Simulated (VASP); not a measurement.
Write the native input for VASP 6.6.1 that does the following.

- Task: relaxation of cell and atoms
- Functional: PBEsol
- Potentials or basis: VASP PAW PBE potentials, release 64 (Fe, Pt)
- Cutoff: 600 eV
- k mesh: 4 × 4 × 3
- Occupations: fermi-dirac, width 0.2 eV
- Spin: collinear spin, ferromagnetic start
- Starting moments: [4.5, 0.0] μB
- Target pressure: -2 GPa
- Dipole correction: no
- Further INCAR settings: ALGO = Normal; EDIFF = 1e-07; IBRION = 2; EDIFFG = -0.05; NSW = 100; ISIF = 3

The structure of FePt lies in POSCAR:

```
FePt
1.0
    2.7235000000      0.0000000000      0.0000000000
    0.0000000000      2.7235000000      0.0000000000
    0.0000000000      0.0000000000      3.7200000000
Fe Pt
1 1
Direct
    0.0000000000      0.0000000000      0.0000000000
    0.5000000000      0.5000000000      0.5000000000
```

The input as run:

INCAR

```
PREC     = Accurate       # precision mode
ENCUT    = 600            # plane-wave cutoff, eV
EDIFF    = 1E-7           # SCF threshold, eV
ISMEAR   = -1             # smearing method
SIGMA    = 0.2            # smearing width, eV
LREAL    = F              # projectors in reciprocal space
LASPH    = T              # aspherical terms in the spheres
NELM     = 200            # most SCF steps
ALGO     = Normal         # electronic algorithm
ISIF     = 3              # what is computed and relaxed
LWAVE    = F              # write WAVECAR
LCHARG   = F              # write CHGCAR
ISPIN    = 2              # spin polarisation
MAGMOM   = 4.5 0          # initial moments
LORBIT   = 11             # projections on sites
LMAXMIX  = 4              # l up to which the mixer works
GGA      = PS             # functional
IBRION   = 2              # ionic algorithm
NSW      = 100            # ionic steps
EDIFFG   = -0.05          # ionic threshold
PSTRESS  = -20.0        
GGA_COMPAT= F            
NELMIN   = 4
```

KPOINTS

```
Automatic mesh
0
Gamma
  4 4 3
```

Potentials or basis: VASP PAW PBE potentials, release 64 (Fe, Pt).

Run with:

```sh
$ cat potpaw_PBE.64/Fe/POTCAR potpaw_PBE.64/Pt/POTCAR > POTCAR
$ mpirun -np 1 vasp_std > vasp.out
```

It gave:

* Relaxed volume: 13.45 Å³/atom
* Relaxed cell: a = 2.641 Å, b = 2.641 Å, c = 3.857 Å, α = 90.00°, β = 90.00°, γ = 90.00°
* Space group after relaxing (to 0.1 Å): P4/mmm (No. 123)
* Energy change on relaxing (the run minimises the enthalpy): -36.1 meV/atom
* Ionic steps: 7
* Pressure after relaxing: -2.0 GPa
* Net moment: 3.00 μB per cell
* Site moments: Fe +2.74; Pt +0.23 μB
* Valence electrons inside the program's atomic spheres: Fe 7.05; Pt 9.49

Caveat: the k points lie up to 0.59 Å⁻¹ apart in the final cell; the cell is relaxed towards a set pressure, so the run minimises the enthalpy, not the energy; the PAW data sets were made with another functional, which shifts forces and pressure a little.

Run time: 110 s on 1 thread of Intel Xeon 8259CL, with other jobs on the host, peak memory 0.15 GiB.
